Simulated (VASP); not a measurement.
# Sr2LuNiO6 (I4/m) in VASP: single point with r2SCAN

Aim: the single point of Sr2LuNiO6 with r2SCAN.

Program: VASP 6.6.1. These are calculated values, not measurements. Logs are shortened: lines on timing, memory, paths and dates and some standing lists are left out, and cuts for length are marked.

## 1. The cell of the first run

Symmetry: I4/m, No. 87, tetragonal system. The conventional cell has a = 5.759 Å, b = 5.759 Å, c = 8.201 Å, α = 90.00°, β = 90.00°, γ = 90.00°. O (site symmetry m) has 1 Lu at 1.99 Å and 1 Ni at 2.12 Å within 2.6 Å. Within 2.7 Å of O (site symmetry 4) lie 1 Lu at 2.01 Å and 1 Ni at 2.09 Å. Lu (site symmetry 4/m) has 6 O at 1.99 to 2.01 Å within 2.6 Å. Sr (site symmetry -4) has 12 O at 2.72 to 3.07 Å and 4 Lu at 3.53 Å and 4 Ni at 3.53 Å within 3.6 Å. Ni (site symmetry 4/m) has 6 O at 2.09 to 2.12 Å within 2.8 Å.

## 2. Single point, r2SCAN

POSCAR

```
Sr2LuNiO6
1.0
    0.0000000000      5.7590870000      0.0000000000
    5.7590870000      0.0000000000      0.0000000000
    2.8795430000      2.8795430000     -4.1003610000
O Lu Sr Ni
6 1 2 1
Direct
    0.2270000000      0.2890000000      0.0000000000
    0.2890000000      0.7730000000      0.0000000000
    0.7730000000      0.7110000000      0.0000000000
    0.7110000000      0.2270000000      0.0000000000
    0.2550000000      0.2550000000      0.4900000000
    0.7450000000      0.7450000000      0.5100000000
    0.5000000000      0.5000000000      0.0000000000
    0.7500000000      0.2500000000      0.5000000000
    0.2500000000      0.7500000000      0.5000000000
    0.0000000000      0.0000000000      0.0000000000
```

INCAR.step1

```
PREC = Accurate
ENCUT = 520
ISMEAR = -1
SIGMA = 0.1
LREAL = F
LASPH = T
NELM = 100
NBANDS = 56
GGA = PE
ALGO = Normal
EDIFF = 1E-4
LWAVE = T
LCHARG = F
```

INCAR.step2

```
PREC = Accurate
ENCUT = 520
EDIFF = 1E-6
ISMEAR = -1
SIGMA = 0.1
LREAL = F
LASPH = T
NELM = 100
ALGO = Normal
ISIF = 2
LWAVE = F
LCHARG = F
METAGGA = R2SCAN
LMIXTAU = T
NBANDS = 56
ISTART = 1
```

KPOINTS

```
Automatic mesh
0
Gamma
  5 5 5
```

Potentials or basis: VASP PAW PBE potentials, release 64 (O, Lu, Sr_sv, Ni).

Run with:

```console
$ cat potpaw_PBE.64/O/POTCAR potpaw_PBE.64/Lu/POTCAR potpaw_PBE.64/Sr_sv/POTCAR potpaw_PBE.64/Ni/POTCAR > POTCAR
$ cp INCAR.step1 INCAR
$ mpirun -np 1 vasp_std > vasp.out
$ cp INCAR.step2 INCAR
$ mpirun -np 1 vasp_std > vasp.out
```

OUTCAR:

```text
PREC = Accurate
   ENCUT = 520
   EDIFF = 1E-6
   ISMEAR = -1
   LREAL = F
   LASPH = T
   NELM = 100
   ISIF = 2
   METAGGA = R2SCAN
   ISTART = 1

 ion  position               nearest neighbor table
   1  0.227  0.289  0.000-   7 1.99  10 2.12   9 2.72   8 2.72   8 3.07   9 3.07
   2  0.289  0.773  0.000-   7 1.99  10 2.12   9 2.72   8 2.72   9 3.07   8 3.07
   3  0.773  0.711  0.000-   7 1.99  10 2.12   8 2.72   9 2.72   9 3.07   8 3.07
   4  0.711  0.227  0.000-   7 1.99  10 2.12   8 2.72   9 2.72   8 3.07   9 3.07
   5  0.255  0.255  0.490-   7 2.01  10 2.09   8 2.88   9 2.88   9 2.88   8 2.88
   6  0.745  0.745  0.510-   7 2.01  10 2.09   9 2.88   8 2.88   9 2.88   8 2.88
   7  0.500  0.500  0.000-   1 1.99   2 1.99   3 1.99   4 1.99   5 2.01   6 2.01   8 3.53   9 3.53
                             8 3.53   9 3.53   9 3.53   8 3.53   9 3.53   8 3.53
   8  0.750  0.250  0.500-   4 2.72   3 2.72   1 2.72   2 2.72   5 2.88   6 2.88   5 2.88   6 2.88
                             4 3.07   1 3.07   3 3.07   2 3.07  10 3.53  10 3.53   7 3.53   7 3.53
   9  0.250  0.750  0.500-   2 2.72   1 2.72   3 2.72   4 2.72   5 2.88   6 2.88   5 2.88   6 2.88
                             2 3.07   3 3.07   1 3.07   4 3.07   7 3.53  10 3.53   7 3.53  10 3.53
  10  0.000  0.000  0.000-   6 2.09   5 2.09   2 2.12   3 2.12   4 2.12   1 2.12   9 3.53   8 3.53
                             8 3.53   9 3.53   8 3.53   9 3.53   8 3.53   9 3.53

  LATTYP: Found a body centered tetragonal cell.
 ALAT       =     5.7590870000
 C/A-ratio  =     1.4239621662

  Lattice vectors:

 A1 = (  -2.8795430000,   2.8795440000,   4.1003610000)
 A2 = (   2.8795440000,  -2.8795430000,   4.1003610000)
 A3 = (   2.8795430000,   2.8795430000,  -4.1003610000)

Analysis of symmetry for initial positions (statically):
=====================================================================
 Subroutine PRICEL returns:
 Original cell was already a primitive cell.

 Routine SETGRP: Setting up the symmetry group for a
 body centered tetragonal supercell.

 Subroutine GETGRP returns: Found  8 space group operations
 (whereof  8 operations were pure point group operations)
 out of a pool of 16 trial point group operations.

The static configuration has the point symmetry C_4h.

Analysis of symmetry for dynamics (positions and initial velocities):
=====================================================================
 Subroutine PRICEL returns:
 Original cell was already a primitive cell.

 Routine SETGRP: Setting up the symmetry group for a
 body centered tetragonal supercell.

 Subroutine GETGRP returns: Found  8 space group operations
[... 125 lines left out ...]
   PSTRESS=    0.0 pullay stress
   NELECT =      91.0000    total number of electrons
   NUPDOWN=      -1.0000    fix difference up-down
   EMIN   =  10.00;   EMAX   =-10.00  energy-range for DOS
   EFERMI =   0.00;   METHOD = LEGACY
   ISMEAR =    -1;   SIGMA  =   0.10  broadening in eV -4-tet -1-fermi 0-gaus
   EFERMI_NEDOS =   21; number of points for ismear=-14 and -15
   IALGO  =     38    algorithm
   IMIX   =      4    mixing-type and parameters
     AMIX     =   0.40;   BMIX     =  1.00
     AMIX_MAG =   1.60;   BMIX_MAG =  1.00
  volume/ion in A,a.u.               =      13.60        91.78
  Fermi-wavevector in a.u.,A,eV,Ry     =   1.431898  2.705895 27.896470  2.050333
  Thomas-Fermi vector in A             =   2.551585
   LORBIT       =      0    0 simple, 1 ext, 2 COOP (PROOUT), +10 PAW based schemes
   METAGGA = R2SCAN    functional components
   LHFCALC =     F    Hartree Fock is set to
   AEXX    =    0.0000 exact exchange contribution
   IVDW    =     0    specifies the selected vdW correction
   LEPSILON=     F    determine dielectric tensor
   LRPA    =     F    only Hartree local field effects (RPA)
 non-spin polarized calculation
  energy-cutoff  :      520.00
  volume of cell :      136.00
 maximum number of plane-waves:      3703
 NGX is ok and might be reduce to    48
   NGX = 21   NGY = 21   NGZ = 21

 number of electron      90.9999997 magnetization

 Free energy of the ion-electron system (eV)
  ---------------------------------------------------
  ext. energy  EPLUGINS =         0.00000000
  ---------------------------------------------------
  free energy    TOTEN  =      -137.65699747 eV

  energy without entropy =     -137.42581225  energy(sigma->0) =     -137.54140486

 E-fermi :   1.3972     XC(G=0): -11.4093

 val. band max:        1.3914851768   @ k =   0.0000   0.0000   0.0000
 cond. band min:       1.4355926748   @ k =   0.2000   0.2000   0.0000
 fundamental gap:      0.0441074981
 Fermi energy:         1.3971975356

 k-point     1 :       0.0000    0.0000    0.0000
  band No.  band energies     occupation
      1     -52.8816      2.00000
      2     -32.4636      2.00000
      3     -32.4317      2.00000
      4     -23.6176      2.00000
      5     -23.6175      2.00000
      6     -23.5156      2.00000
[... 1228 lines left out ...]
     55      10.3253      0.00000
     56      10.5583      0.00000

------------------------ aborting loop because EDIFF is reached ----------------------------------------

  FORCE on cell =-STRESS in cart. coord.  units (eV):
  Direction    XX          YY          ZZ          XY          YZ          ZX
  --------------------------------------------------------------------------------------
  -------------------------------------------------------------------------------------
  Total       -1.2769082     -1.2769082     -2.6894457      0.0000759     -0.0000003     -0.0000003
  in kB      -15.0432230    -15.0432230    -31.6842913      0.0008938     -0.0000039     -0.0000039
  external PRESSURE =     -20.5902458 kB  Pullay stress =       0.0000000 kB

 VOLUME and BASIS-vectors are now :
 -----------------------------------------------------------------------------
  energy-cutoff  :      520.00
  volume of cell :      136.00
      direct lattice vectors                 reciprocal lattice vectors
     0.000000000  5.759087000  0.000000000     0.000000000  0.173638634  0.121940462
     5.759087000  0.000000000  0.000000000     0.173638634  0.000000000  0.121940462
     2.879543000  2.879543000 -4.100361000     0.000000000  0.000000000 -0.243880966

 POSITION                                       TOTAL-FORCE (eV/Angst)
 -----------------------------------------------------------------------------------
      1.66438      1.30731      0.00000        -3.114078     -3.426855     -0.000000
      4.45177      1.66438      0.00000         3.426855     -3.114078     -0.000000
      4.09471      4.45177      0.00000         3.114078      3.426855     -0.000000
      1.30731      4.09471      0.00000        -3.426855      3.114078      0.000000
      2.87954      2.87954     -2.00918        -0.000001     -0.000001     -4.372000
      5.75909      5.75909     -2.09118         0.000001      0.000001      4.372000
      2.87954      2.87954      0.00000        -0.000000      0.000000      0.000000
      2.87954      5.75909     -2.05018         0.000000      0.000000      0.000000
      5.75909      2.87954     -2.05018         0.000000      0.000000      0.000000
      0.00000      0.00000      0.00000        -0.000000      0.000000      0.000000
 -----------------------------------------------------------------------------------
    total drift:                               -0.000000      0.000000     -0.000000

  FREE ENERGIE OF THE ION-ELECTRON SYSTEM (eV)
  ---------------------------------------------------
  free  energy   TOTEN  =      -137.6569974681 eV

  energy  without entropy=     -137.4258122539  energy(sigma->0) =     -137.54140486
```

Wall time 23 min (1 thread of AMD EPYC 7R43 (Zen 3), shared host); peak memory 0.42 GiB.

Results:

```
Free energy            : -137.6570 eV
Pressure               : -2.1 GPa
Largest force          : 4.630 eV/Å
Band gap on the k mesh : zero (an odd number of electrons rules out a gap without spin polarisation)
```

Forces in eV/Å, atoms in the order of the input:
```
O   -3.114 -3.427  0.000
O    3.427 -3.114  0.000
O    3.114  3.427  0.000
O   -3.427  3.114  0.000
O    0.000  0.000 -4.372
O    0.000  0.000  4.372
Lu   0.000  0.000  0.000
Sr   0.000  0.000  0.000
Sr   0.000  0.000  0.000
Ni   0.000  0.000  0.000
```

Caveat: the PAW data sets were made with another functional, which shifts forces and pressure a little; spin-orbit coupling is left out, which moves the levels of the heavy elements; an odd number of electrons without spin polarisation forces a metal; a magnetic or distorted state may lie lower; the run has no spin polarisation; semilocal functionals often make such compounds metallic where correlation or magnetic order opens a gap, which also shifts bond lengths. With open d or f shells a metallic result of r2SCAN can be an artefact of self-interaction; +U or a hybrid may open a gap.

The gap in the log of VASP goes by the Fermi energy; the results here count the filled bands.